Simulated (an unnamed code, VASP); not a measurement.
## One calculation of Ti5WC6, two programs

INCAR

```
PREC     = Accurate       # precision mode
ENCUT    = 600            # plane-wave cutoff, eV
EDIFF    = 1E-6           # SCF threshold, eV
ISMEAR   = 0              # smearing method
SIGMA    = 0.1            # smearing width, eV
LREAL    = False          # projectors in reciprocal space
LASPH    = True           # aspherical terms in the spheres
NELM     = 100            # most SCF steps
ALGO     = Normal         # electronic algorithm
ISIF     = 3              # what is computed and relaxed
LWAVE    = False          # write WAVECAR
LCHARG   = False          # write CHGCAR
GGA      = PE             # functional
IBRION   = 2              # ionic algorithm
NSW      = 90             # ionic steps
EDIFFG   = -0.04          # ionic threshold
```

File KPOINTS:

```
regular mesh
0
Gamma
  6 6 1
```

POSCAR

```
Ti5WC6
1.0
    3.3917397900      0.0000000000      0.0000000000
   -1.6958698900      2.9373328200      0.0000000000
    0.0000000000      0.0000000000     16.6160636400
Ti W C
5 1 6
Direct
    0.6666666700      0.3333333300      0.6666666700
    0.3333333300      0.6666666700      0.3333333300
    0.6666666700      0.3333333300      0.1666666700
    0.0000000000      0.0000000000      0.0000000000
    0.3333333300      0.6666666700      0.8333333300
    0.0000000000      0.0000000000      0.5000000000
    0.3333333300      0.6666666700      0.5833333300
    0.6666666700      0.3333333300      0.4166666700
    0.0000000000      0.0000000000      0.2500000000
    0.3333333300      0.6666666700      0.0833333300
    0.6666666700      0.3333333300      0.9166666700
    0.0000000000      0.0000000000      0.7500000000
```

Input for the unnamed code:

```yaml
crystal:
  lattice:
    - [3.39173979, 0.0, 0.0]
    - [-1.69586989, 2.93733282, 0.0]
    - [0.0, 0.0, 16.61606364]
  atoms:
    - { symbol: Ti, position: [0.66666667, 0.33333333, 0.66666667] }
    - { symbol: Ti, position: [0.33333333, 0.66666667, 0.33333333] }
    - { symbol: Ti, position: [0.66666667, 0.33333333, 0.16666667] }
    - { symbol: Ti, position: [0.0, 0.0, 0.0] }
    - { symbol: Ti, position: [0.33333333, 0.66666667, 0.83333333] }
    - { symbol: W, position: [0.0, 0.0, 0.5] }
    - { symbol: C, position: [0.33333333, 0.66666667, 0.58333333] }
    - { symbol: C, position: [0.66666667, 0.33333333, 0.41666667] }
    - { symbol: C, position: [0.0, 0.0, 0.25] }
    - { symbol: C, position: [0.33333333, 0.66666667, 0.08333333] }
    - { symbol: C, position: [0.66666667, 0.33333333, 0.91666667] }
    - { symbol: C, position: [0.0, 0.0, 0.75] }
basis:
  ecutwfc: 420
kpoints:
  mp_grid: { grid: [6, 6, 1] }
hamiltonian:
  xc: pbe
scf:
  occupations: { method: gaussian, width: 0.1 }
  lower_state_search: "off"
output:
  forces: true
  stress: true
  eigenvalues: true
relax:
  adjacent_minimum: "off"
  f_tol: 0.04
  max_steps: 70
  cell: { stress_tol: 0.4 }
```

Alike in both runs: task relaxation of cell and atoms; functional PBE; k mesh 6 × 6 × 1; occupations gaussian, width 0.1 eV; no spin polarisation.

|  | VASP | unnamed code |
| --- | --- | --- |
| version | VASP 6.6.1 | unnamed code |
| potentials or method | VASP PAW PBE potentials, release 64 (Ti_sv, W_sv, C), cutoff 600 eV | scalar-relativistic, plane waves, PAW |
| valence electrons in the cell | 98 | 98 |

```tsv
	VASP	unnamed code	unnamed code less VASP
gap on the k mesh at the Fermi level, each at its own relaxed structure (eV)	none	none	-
relaxed volume (Å³/atom)	10.22	10.22	-0.006
relaxed length of the cell vector where the two differ most in proportion (Å)	3.068	3.067	-0.0009
```

A gap of «none» marks a metal or a gap that the smearing closes.

The k mesh is coarse, so the values compare programs but aren't converged. Neither program's run includes spin-orbit coupling. Noted on VASP's run: the volume moved by over 15 %.

Time and hardware:

|  | unnamed code | VASP |
| --- | --- | --- |
| wall time | 75 s | not given |
| run on | 1 thread | 1 core |
| processor | Intel Xeon at 2.5 GHz (Skylake/Cascade Lake) | AMD EPYC 9R45 (Zen 5) |
| launch command | `dft run input.yaml --threads 1 --pin off --max-ram 2560MiB --backend cpu --events-out ev --progress --plain --runs-dir out` | `mpirun -np 1 vasp_std > vasp.out` |

Each run was timed once on a shared host, so it is rough. The unnamed code's time covers its whole relaxation, of 7 steps. The unnamed code was a development build. These times show the scale of the cost.
